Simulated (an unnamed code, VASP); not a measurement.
**CsCl in VASP and in the unnamed code**

```
Cs Cl
1.0
     4.16316    0.00000    0.00000
     0.00000    4.16316    0.00000
     0.00000    0.00000    4.16316
Cs Cl
1 1
Direct
  0.00000 0.00000 0.00000
  0.50000 0.50000 0.50000
```

Alike in both runs: task single point; functional PBE; k mesh 6 × 6 × 6; occupations gaussian, width 0.02 eV; no spin polarisation.

|  | VASP | unnamed code |
| --- | --- | --- |
| version | VASP 6.6.1 | unnamed code |
| potentials or method | VASP PAW PBE potentials, release 64 (Cs_sv, Cl), cutoff 500 eV | scalar-relativistic, plane waves, PAW |
| valence electrons in the cell | 16 | 16 |

|  | VASP | unnamed code | unnamed code less VASP |
| --- | --- | --- | --- |
| gap on the k mesh at the Fermi level (eV) | 5.13 | 5.14 | +0.011 |
| least direct gap on the mesh (eV) | 5.13 | 5.14 | +0.011 |
| pressure (GPa) | 0.5 | 0.5 | -0.01 |

Neither program's run includes spin-orbit coupling.

Time and hardware:

- unnamed code: 1.4 s of wall time on 1 thread of an Intel Xeon Platinum 8259CL (Skylake/Cascade Lake), started by `dft run input.yaml --threads 1 --pin off --max-ram 2560MiB --backend cpu --events-out ev --progress --plain --runs-dir out`.

Each run was timed once on a shared host, so it is rough. A time includes anything else that the run computed. The unnamed code was a development build.
